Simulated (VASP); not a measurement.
# SiO2 (P1) in VASP: further runs

SiO2 is run at these levels: PBE; tasks: single point.

All numbers are computed with VASP 6.6.1; they aren't measurements. Logs are shortened: lines on timing, memory, paths and dates and some standing lists are left out, and cuts for length are marked.

## Step 1: The cell of the first run

The typed cell holds 6 atoms: a = 5.123 Å, b = 5.123 Å, c = 5.123 Å, α = 121.24°, β = 121.24°, γ = 87.87°.

## Step 2: Single point, PBE (atom 3 (O) moved -0.300 Å towards its neighbour atom 1 (Si) at 1.626 Å)

File INCAR:

```
PREC = Accurate
ENCUT = 600
EDIFF = 1E-6
ISMEAR = 0
SIGMA = 0.05
LREAL = False
LASPH = True
NELM = 120
ALGO = Normal
ISIF = 2
LWAVE = False
LCHARG = True
GGA = PE
LELF = True
LVHAR = True
NBANDS = 25
GGA_COMPAT = False
```

File KPOINTS:

```
regular mesh
0
Gamma
  6 6 6
```

File POSCAR:

```
SiO2
1.0
   -2.5133693064      2.5133693064      3.6893905427
    2.5133693064     -2.5133693064      3.6893905427
    2.5133693064      2.5133693064     -3.6893905427
Si O
2 4
Direct
    0.0000000000      0.0000000000      0.0000000000
    0.7500000000      0.2500000000      0.5000000000
    0.9609248253      0.5558121628      0.8128622130
    0.3750000000      0.2170112748      0.3420112748
    0.7829887252      0.1250000000      0.1579887252
    0.8750000000      0.0329887252      0.6579887252
```

Potentials or basis: VASP PAW PBE potentials, release 64 (Si, O).

On the command line:

```sh
> cat potpaw_PBE.64/Si/POTCAR potpaw_PBE.64/O/POTCAR > POTCAR
> mpirun -np 1 vasp_std > vasp.out
```

OUTCAR:

```text
PREC = Accurate
   ENCUT = 600
   EDIFF = 1E-6
   ISMEAR = 0
   LREAL = False
   LASPH = True
   NELM = 120
   ISIF = 2
   GGA = PE

 ion  position               nearest neighbor table
   1  0.000  0.000  0.000-   5 1.63   6 1.63   4 1.63   3 1.93   2 3.12   2 3.12   2 3.12   2 3.12

   2  0.750  0.250  0.500-   3 1.38   4 1.63   5 1.63   6 1.63   1 3.12   1 3.12   1 3.12   1 3.12

   3  0.961  0.556  0.813-   2 1.38   1 1.93
   4  0.375  0.217  0.342-   2 1.63   1 1.63
   5  0.783  0.125  0.158-   1 1.63   2 1.63
   6  0.875  0.033  0.658-   1 1.63   2 1.63

  LATTYP: Found a body centered tetragonal cell.
 ALAT       =     5.0267386128
 C/A-ratio  =     1.4679062616

  Lattice vectors:

 A1 = (  -2.5133693064,   2.5133693064,   3.6893905427)
 A2 = (   2.5133693064,  -2.5133693064,   3.6893905427)
 A3 = (   2.5133693064,   2.5133693064,  -3.6893905427)

Analysis of symmetry for initial positions (statically):
=====================================================================
 Subroutine PRICEL returns:
 Original cell was already a primitive cell.

 Routine SETGRP: Setting up the symmetry group for a
 body centered tetragonal supercell.

 Subroutine GETGRP returns: Found  1 space group operations
 (whereof  1 operations were pure point group operations)
 out of a pool of 16 trial point group operations.

The static configuration has the point symmetry C_1 .

Analysis of symmetry for dynamics (positions and initial velocities):
=====================================================================
 Subroutine PRICEL returns:
 Original cell was already a primitive cell.

 Routine SETGRP: Setting up the symmetry group for a
 body centered tetragonal supercell.

 Subroutine GETGRP returns: Found  1 space group operations
 (whereof  1 operations were pure point group operations)
 out of a pool of 16 trial point group operations.

The dynamic configuration has the point symmetry C_1 .

 Subroutine INISYM returns: Found  1 space group operations
 (whereof  1 operations are pure point group operations),
 and found     1 'primitive' translations

----------------------------------------------------------------------------------------

                                     Primitive cell

  volume of cell :      93.2239

  direct lattice vectors                    reciprocal lattice vectors
    -2.513369306  2.513369306  3.689390543     0.000000000  0.198936145  0.135523739
     2.513369306 -2.513369306  3.689390543     0.198936145  0.000000000  0.135523739
     2.513369306  2.513369306 -3.689390543     0.198936145  0.198936145  0.000000000

  length of vectors
     5.123051153  5.123051153  5.123051153     0.240712013  0.240712013  0.281338194

  position of ions in fractional coordinates (direct lattice)
     0.000000000  0.000000000  0.000000000
     0.750000000  0.250000000  0.500000000
     0.960924825  0.555812163  0.812862213
     0.375000000  0.217011275  0.342011275
     0.782988725  0.125000000  0.157988725
     0.875000000  0.032988725  0.657988725

  ion indices of the primitive-cell ions
   primitive index   ion index
                 1           1
                 2           2
                 3           3
                 4           4
                 5           5
                 6           6

----------------------------------------------------------------------------------------

 KPOINTS: regular mesh

Automatic generation of k-mesh.
 Grid dimensions read from file:
 generate k-points for:    6    6    6

 Generating k-lattice:

  Cartesian coordinates                     Fractional coordinates (reciprocal lattice)
     0.000000000  0.033156024  0.022587290     0.166666667 -0.000000000  0.000000000
     0.033156024  0.000000000  0.022587290    -0.000000000  0.166666667  0.000000000
     0.033156024  0.033156024  0.000000000     0.000000000  0.000000000  0.166666667

  Length of vectors
     0.040118669  0.040118669  0.046889699

  Shift w.r.t. Gamma in fractional coordinates (k-lattice)
     0.000000000  0.000000000  0.000000000

 Subroutine IBZKPT returns following result:
 ===========================================

 Found    112 irreducible k-points:

 Following reciprocal coordinates:
            Coordinates               Weight
  0.000000  0.000000  0.000000      1.000000
  0.166667 -0.000000  0.000000      2.000000
 -0.000000  0.166667  0.000000      2.000000
 -0.000000  0.166667 -0.166667      2.000000
  0.166667 -0.000000 -0.166667      2.000000
  0.333333 -0.000000  0.000000      2.000000
[... 16 lines left out ...]
  0.500000 -0.000000  0.166667      2.000000
 -0.333333 -0.166667  0.500000      2.000000
 [... further k-points ...]
   k-points           NKPTS =    112   k-points in BZ     NKDIM =    112   number of bands    NBANDS=     25
   number of dos      NEDOS =    301   number of ions     NIONS =      6
   total plane-waves  NPLWV =  74088
   dimension x,y,z NGX =    42 NGY =   42 NGZ =   42
   dimension x,y,z NGXF=    84 NGYF=   84 NGZF=   84
   ions per type =               2   4
   NGX,Y,Z   is equivalent  to a cutoff of  13.63, 13.63, 13.63 a.u.
   NGXF,Y,Z  is equivalent  to a cutoff of  27.26, 27.26, 27.26 a.u.
 SYSTEM =  unknown system
   PREC   = accura    normal or accurate (medium, high low for compatibility)
   ISTART =      0    job   : 0-new  1-cont  2-samecut
   ICHARG =      2    charge: 1-file 2-atom 10-const
   ISPIN  =      1    spin polarized calculation?
   LNONCOLLINEAR =      F non collinear calculations
   LSORBIT =      F    spin-orbit coupling
   LASPH  =      T    aspherical Exc in radial PAW
   ENCUT  =  600.0 eV  44.10 Ry    6.64 a.u.  10.23 10.23 10.23*2*pi/ulx,y,z
   NELM   =    120;   NELMIN=  2; NELMDL= -5     # of ELM steps
   EDIFF  = 0.1E-05   stopping-criterion for ELM
   LREAL  =      F    real-space projection
   EDIFFG = 0.1E-04   stopping-criterion for IOM
   NSW    =      0    number of steps for IOM
   IBRION =     -1    ionic relax: 0-MD 1-quasi-New 2-CG
   NFREE  =      0    steps in history (QN), initial steepest desc. (CG)
   ISIF   =      2    stress and relaxation
   ISYM   =      2    0-nonsym 1-usesym 2-fastsym
   POTIM  = 0.5000    time-step for ionic-motion
   TEBEG  =    0.0;   TEEND  =   0.0 temperature during run
   PSTRESS=    0.0 pullay stress
   NELECT =      32.0000    total number of electrons
   NUPDOWN=      -1.0000    fix difference up-down
   EMIN   =  10.00;   EMAX   =-10.00  energy-range for DOS
   EFERMI =   0.00;   METHOD = LEGACY
   ISMEAR =     0;   SIGMA  =   0.05  broadening in eV -4-tet -1-fermi 0-gaus
   EFERMI_NEDOS =   21; number of points for ismear=-14 and -15
   IALGO  =     38    algorithm
   IMIX   =      4    mixing-type and parameters
     AMIX     =   0.40;   BMIX     =  1.00
     AMIX_MAG =   1.60;   BMIX_MAG =  1.00
  volume/ion in A,a.u.               =      15.54       104.85
  Fermi-wavevector in a.u.,A,eV,Ry     =   1.146258  2.166114 17.876798  1.313908
  Thomas-Fermi vector in A             =   2.282943
   LORBIT       =      0    0 simple, 1 ext, 2 COOP (PROOUT), +10 PAW based schemes
   GGA     = PE    functional components
   LHFCALC =     F    Hartree Fock is set to
   AEXX    =    0.0000 exact exchange contribution
   IVDW    =     0    specifies the selected vdW correction
   LEPSILON=     F    determine dielectric tensor
   LRPA    =     F    only Hartree local field effects (RPA)
 non-spin polarized calculation
 Gauss-broadening in eV      SIGMA  =   0.05
  energy-cutoff  :      600.00
  volume of cell :       93.22
 maximum number of plane-waves:      3126
 NGX is ok and might be reduce to    42
   NGX = 21   NGY = 21   NGZ = 21

 number of electron      32.0000004 magnetization

 Free energy of the ion-electron system (eV)
  ---------------------------------------------------
  ext. energy  EPLUGINS =         0.00000000
  ---------------------------------------------------
  free energy    TOTEN  =       -45.21159696 eV

  energy without entropy =      -45.21159696  energy(sigma->0) =      -45.21159696

 E-fermi :  -0.1976     XC(G=0):  -8.0016

 val. band max:       -0.4943900267   @ k =   0.0000   0.0000   0.0000
 cond. band min:       4.7597769215   @ k =   0.0000   0.0000   0.0000
 fundamental gap:      5.2541669482
 Fermi energy:        -0.1976018068

 k-point     1 :       0.0000    0.0000    0.0000
  band No.  band energies     occupation
      1     -19.8577      2.00000
      2     -17.9867      2.00000
      3     -17.7974      2.00000
      4     -17.5926      2.00000
      5      -9.5844      2.00000
      6      -6.2511      2.00000
[... 17 lines left out ...]
     24      12.1562      0.00000
     25      12.8830      0.00000

 k-point     2 :       0.1667   -0.0000    0.0000
  band No.  band energies     occupation
      1     -19.7845      2.00000
      2     -18.0871      2.00000
      3     -17.8259      2.00000
      4     -17.5910      2.00000
      5      -9.3912      2.00000
      6      -6.3241      2.00000
[... 17 lines left out ...]
     24      12.2234      0.00000
     25      12.6316      0.00000

 k-point     3 :      -0.0000    0.1667    0.0000
  band No.  band energies     occupation
      1     -19.7915      2.00000
      2     -18.0685      2.00000
      3     -17.8066      2.00000
      4     -17.6189      2.00000
      5      -9.4275      2.00000
      6      -6.2192      2.00000
[... 17 lines left out ...]
     24      11.8620      0.00000
     25      12.7893      0.00000

 k-point     4 :      -0.0000    0.1667   -0.1667
  band No.  band energies     occupation
      1     -19.7834      2.00000
      2     -18.0617      2.00000
      3     -17.8068      2.00000
      4     -17.6448      2.00000
      5      -9.3647      2.00000
      6      -6.2603      2.00000
[... 17 lines left out ...]
     24      12.1431      0.00000
     25      12.6093      0.00000
[... 477 lines left out ...]
 k-point    22 :      -0.1667   -0.3333   -0.0000
  band No.  band energies     occupation
      1     -19.5197      2.00000
      2     -18.4281      2.00000
      3     -17.8400      2.00000
      4     -17.6486      2.00000
      5      -8.8213      2.00000
      6      -6.4862      2.00000
[... 17 lines left out ...]
     24      12.2640      0.00000
     25      12.7202      0.00000

 k-point    23 :       0.5000   -0.0000    0.1667
  band No.  band energies     occupation
      1     -19.4804      2.00000
      2     -18.4925      2.00000
      3     -17.8773      2.00000
      4     -17.5975      2.00000
      5      -8.6149      2.00000
      6      -6.8364      2.00000
[... 17 lines left out ...]
     24      11.8027      0.00000
     25      12.8882      0.00000

 k-point    24 :      -0.3333   -0.1667    0.5000
  band No.  band energies     occupation
      1     -19.4805      2.00000
      2     -18.4560      2.00000
      3     -17.8938      2.00000
      4     -17.6310      2.00000
      5      -8.5191      2.00000
      6      -6.8152      2.00000
[... 17 lines left out ...]
     24      12.3811      0.00000
     25      12.8076      0.00000

 [... further k-points ...]
[... 5 lines left out ...]
  --------------------------------------------------------------------------------------
  -------------------------------------------------------------------------------------
  Total        7.9620345      2.2955566      4.5133837      7.0261535      5.0923931      5.9827759
  in kB      136.8382150     39.4522123     77.5685372    120.7538486     87.5195893    102.8220083
  external PRESSURE =      84.6196548 kB  Pullay stress =       0.0000000 kB

 VOLUME and BASIS-vectors are now :
 -----------------------------------------------------------------------------
  energy-cutoff  :      600.00
  volume of cell :       93.22
      direct lattice vectors                 reciprocal lattice vectors
    -2.513369306  2.513369306  3.689390543     0.000000000  0.198936145  0.135523739
     2.513369306 -2.513369306  3.689390543     0.198936145  0.000000000  0.135523739
     2.513369306  2.513369306 -3.689390543     0.198936145  0.198936145  0.000000000

 POSITION                                       TOTAL-FORCE (eV/Angst)
 -----------------------------------------------------------------------------------
      0.00000      0.00000      0.00000        -1.500896      0.201346     -0.936333
     -0.00000      2.51337      1.84470        -9.848991     -4.498471     -7.246249
      1.02483      3.06122      2.59687        14.496202      3.976755     10.622358
      0.46252      1.25668      0.92235        -0.511208     -0.662063     -0.817126
     -1.25668      2.05085      2.76704        -1.492985     -0.133439      0.122263
     -0.46252      3.77005      0.92235        -1.142121      1.115872     -1.744911
 -----------------------------------------------------------------------------------
    total drift:                               -0.000677     -0.000224     -0.000381

  FREE ENERGIE OF THE ION-ELECTRON SYSTEM (eV)
  ---------------------------------------------------
  free  energy   TOTEN  =       -45.2115969645 eV

  energy  without entropy=      -45.2115969645  energy(sigma->0) =      -45.21159696
```

Run time: 8.2 min. Hardware: 1 thread of Oxide Virtual Turin-like, shared host; peak memory 0.37 GiB.

Results:

```
Free energy            : -45.2116 eV
Pressure               : 8.5 GPa
Largest force          : 18.406 eV/Å
Band gap on the k mesh : 5.25 eV
```

Forces on the atoms (eV/Å):
```
Si  -1.501  0.201 -0.936
Si  -9.849 -4.498 -7.246
O   14.496  3.977 10.622
O   -0.511 -0.662 -0.817
O   -1.493 -0.133  0.122
O   -1.142  1.116 -1.745
```

Caveat: the cell differs from its parent crystal (atom 3 (O) moved -0.300 Å towards its neighbour atom 1 (Si) at 1.626 Å); the stress differs along the axes, from 4 to 14 GPa; forces of over 1 eV/Å act on the atoms, so gaps and moduli don't describe the material at rest. A k mesh can miss the band edges.

## Step 3: Single point, PBE (atom 3 (O) moved +0.150 Å towards its neighbour atom 1 (Si) at 1.626 Å)

INCAR: that of step 2 with these lines changed.

```diff
@@ -11,6 +11,4 @@
 LWAVE = False
-LCHARG = True
+LCHARG = False
 GGA = PE
-LELF = True
-LVHAR = True
 NBANDS = 25
```

KPOINTS is that of step 2.

POSCAR: that of step 2 with these lines changed.

```diff
@@ -10,3 +10,3 @@
     0.7500000000      0.2500000000      0.5000000000
-    0.9609248253      0.5558121628      0.8128622130
+    0.9700544995      0.6595939186      0.8565858057
     0.3750000000      0.2170112748      0.3420112748
```

Potentials or basis: VASP PAW PBE potentials, release 64 (Si, O).

On the command line:

```sh
> cat potpaw_PBE.64/Si/POTCAR potpaw_PBE.64/O/POTCAR > POTCAR
> mpirun -np 1 vasp_std > vasp.out
```

It took 7.7 min on 1 thread of Oxide Virtual Turin-like, shared host; peak memory 0.38 GiB.

Results (log left out):

| Property | Result |
| --- | --- |
| Free energy | -46.8583 eV |
| Pressure | 3.5 GPa |
| Largest force | 9.401 eV/Å |
| Band gap on the k mesh | 5.62 eV |

Forces on the atoms (eV/Å):
```
Si   4.513 -1.447  3.267
Si   1.298  0.122  0.963
O   -7.495  1.419 -5.494
O    0.378  0.442  0.589
O    0.858 -0.004 -0.067
O    0.448 -0.533  0.742
```

Stress tensor (GPa, compression positive):
```
 5.91 -4.98  4.17
-4.98  1.29 -3.81
 4.17 -3.81  3.35
```

Levels at points of the mesh, in eV from the valence-band top:
| k point | band 13 | band 14 | band 15 | band 16 | band 17 | band 18 | band 19 | band 20 |
| --- | --- | --- | --- | --- | --- | --- | --- | --- |
| (0.00, 0.00, 0.00) | -1.67 | -0.69 | -0.16 | 0.00 | 5.62 | 8.63 | 9.75 | 10.10 |
| (0.50, 0.00, 0.00) | -1.59 | -0.98 | -0.69 | -0.21 | 7.74 | 8.75 | 9.39 | 9.73 |
| (0.00, 0.50, 0.00) | -1.72 | -0.87 | -0.56 | -0.19 | 7.74 | 8.79 | 9.26 | 10.05 |
| (0.00, 0.50, 0.50) | -1.54 | -0.79 | -0.54 | -0.20 | 7.71 | 8.51 | 9.53 | 9.91 |
| (0.50, 0.00, 0.50) | -1.55 | -0.91 | -0.65 | -0.16 | 7.71 | 8.61 | 9.53 | 9.82 |
| (0.50, 0.50, 0.00) | -1.24 | -0.99 | -0.40 | -0.35 | 8.49 | 8.60 | 9.50 | 9.93 |
| (0.00, 0.00, 0.50) | -1.17 | -0.95 | -0.56 | -0.44 | 8.67 | 8.86 | 9.80 | 10.04 |
| (0.50, 0.50, 0.50) | -1.61 | -1.40 | -0.45 | -0.41 | 8.50 | 8.55 | 10.00 | 10.21 |

Caveat: the cell differs from its parent crystal (atom 3 (O) moved +0.150 Å towards its neighbour atom 1 (Si) at 1.626 Å); the cell stands under pressure; forces of over 1 eV/Å act on the atoms, so gaps and moduli don't describe the material at rest. A k mesh can miss the band edges.

## Step 4: Single point, PBE (atom 3 (O) moved +0.525 Å towards its neighbour atom 1 (Si) at 1.626 Å)

File INCAR:

```
PREC     = Accurate       # precision mode
ENCUT    = 600            # plane-wave cutoff, eV
EDIFF    = 1E-6           # SCF threshold, eV
ISMEAR   = 0              # smearing method
SIGMA    = 0.05           # smearing width, eV
LREAL    = F              # projectors in reciprocal space
LASPH    = T              # aspherical terms in the spheres
NELM     = 120            # most SCF steps
ALGO     = Normal         # electronic algorithm
ISIF     = 2              # what is computed and relaxed
LWAVE    = F              # write WAVECAR
LCHARG   = F              # write CHGCAR
GGA      = PE             # functional
NBANDS   = 25             # bands
GGA_COMPAT= F
```

File KPOINTS:

```
Automatic mesh
0
Gamma
  6 6 6
```

POSCAR: that of step 3 with these lines changed.

```diff
@@ -10,3 +10,3 @@
     0.7500000000      0.2500000000      0.5000000000
-    0.9700544995      0.6595939186      0.8565858057
+    0.9776625614      0.7460787150      0.8930221330
     0.3750000000      0.2170112748      0.3420112748
```

On the command line:

```sh
> cat potpaw_PBE.64/Si/POTCAR potpaw_PBE.64/O/POTCAR > POTCAR
> mpirun -np 1 vasp_std > vasp.out
```

It took 8.4 min on 1 thread of Oxide Virtual Turin-like, shared host; peak memory 0.38 GiB.

It converged, with:

```
Free energy            : -33.5975 eV
Pressure               : 46.2 GPa
Largest force          : 79.274 eV/Å
Band gap on the k mesh : 4.89 eV
```

Forces on the atoms (eV/Å):
```
Si   55.287 -19.425  40.482
Si    0.708  -0.700   0.533
O   -61.713  20.485 -45.347
O     1.530   1.673   2.277
O     2.963  -0.254  -0.260
O     1.225  -1.779   2.315
```

Stress tensor (GPa, compression positive):
```
 80.14 -32.12  57.15
-32.12  13.81 -24.25
 57.15 -24.25  44.75
```

Levels at points of the mesh, in eV from the valence-band top:
| k point | band 14 | band 15 | band 16 | band 17 | band 18 | band 19 |
| --- | --- | --- | --- | --- | --- | --- |
| (0.00, 0.00, 0.00) | -0.77 | -0.43 | 0.00 | 4.89 | 7.67 | 8.67 |
| (0.50, 0.00, 0.00) | -1.15 | -0.91 | -0.32 | 6.04 | 8.18 | 8.90 |
| (0.00, 0.50, 0.00) | -0.89 | -0.51 | -0.17 | 6.06 | 8.44 | 8.78 |
| (0.00, 0.50, 0.50) | -0.99 | -0.61 | -0.30 | 5.90 | 7.65 | 8.86 |
| (0.50, 0.00, 0.50) | -1.14 | -0.88 | -0.20 | 5.90 | 7.84 | 9.06 |
| (0.50, 0.50, 0.00) | -1.03 | -0.54 | -0.37 | 5.99 | 7.83 | 9.16 |
| (0.00, 0.00, 0.50) | -1.07 | -0.71 | -0.46 | 6.37 | 8.34 | 9.29 |
| (0.50, 0.50, 0.50) | -1.32 | -0.74 | -0.40 | 6.34 | 7.83 | 9.47 |

Caveat: the cell differs from its parent crystal (atom 3 (O) moved +0.525 Å towards its neighbour atom 1 (Si) at 1.626 Å); atoms lie so close that the PAW spheres overlap strongly, which falsifies energies and pressures; the stress differs along the axes, from 14 to 80 GPa; forces of over 1 eV/Å act on the atoms, so gaps and moduli don't describe the material at rest.

## Step 5: The runs side by side

| cell | gap on the mesh (eV) | pressure (GPa) | largest force (eV/Å) |
| --- | --- | --- | --- |
| as given, atomic positions A | 5.25 | 8.5 | 18.41 |
| as given, atomic positions B | 5.62 | 3.5 | 9.40 |
| as given, atomic positions C | 4.89 | 46.2 | 79.27 |

Alike in all rows: task single point; level PBE; potentials or basis VASP PAW PBE potentials, release 64 (Si, O); no spin polarisation; k mesh 6 × 6 × 6; cutoff (eV) 600; smearing gaussian 0.05 eV.

Caveats: forces of over 1 eV/Å act on the atoms, so gaps and moduli don't describe the material at rest; the stress differs along the axes, from 4 to 14 GPa (at least some runs); the cell stands under pressure (at least some runs); atoms lie so close that the PAW spheres overlap strongly, which falsifies energies and pressures (at least some runs); the stress differs along the axes, from 14 to 80 GPa (at least some runs).

Total energies depend on the potentials used, so only differences within one code and one set of settings carry meaning.
